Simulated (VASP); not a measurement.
Input of a VASP 6.6.1 run:

File INCAR:

```
SYSTEM = InSb3
ALGO = Normal
EDIFF = 1E-6
ENCUT = 500
GGA = PS
GGA_COMPAT = .FALSE.
ISIF = 2
ISMEAR = 0
LASPH = .TRUE.
LCHARG = .FALSE.
LREAL = .FALSE.
LWAVE = .FALSE.
NBANDS = 22
NELM = 120
PREC = Accurate
SIGMA = 0.02
```

File KPOINTS:

```
k-points
0
G
  8 8 8
  0 0 0
```

File POSCAR:

```
InSb3
1.0
    4.7578145189      0.0000000000      0.0000000000
    0.0000000000      4.7578145189      0.0000000000
    0.0000000000      0.0000000000      4.7578145189
Sb In
3 1
Direct
    0.5000000000      0.5000000000      0.0000000000
    0.0000000000      0.5000000000      0.5000000000
    0.5000000000      0.0000000000      0.5000000000
    0.0000000000      0.0000000000      0.0000000000
```

Potentials or basis: VASP PAW PBE potentials, release 64 (Sb, In_d).

Command:

```console
$ cat potpaw_PBE.64/Sb/POTCAR potpaw_PBE.64/In_d/POTCAR > POTCAR
$ mpirun -np 1 vasp_std > vasp.out
```

Q: Estimate the band gap on the k mesh.

A: Zero (bands 14 and 15 overlap by 4.79 eV).

Q: Estimate the pressure.

A: -1.0 GPa.

Caveat: the PAW data sets were made with another functional, which shifts forces and pressure a little; spin-orbit coupling is left out, which moves the levels of the heavy elements.

Timing: the PBEsol single point behind this (4 atoms in its input) took 69 s (wall time) on one MPI rank of Intel Xeon (Emerald Rapids). The host was shared, so the time is rough.
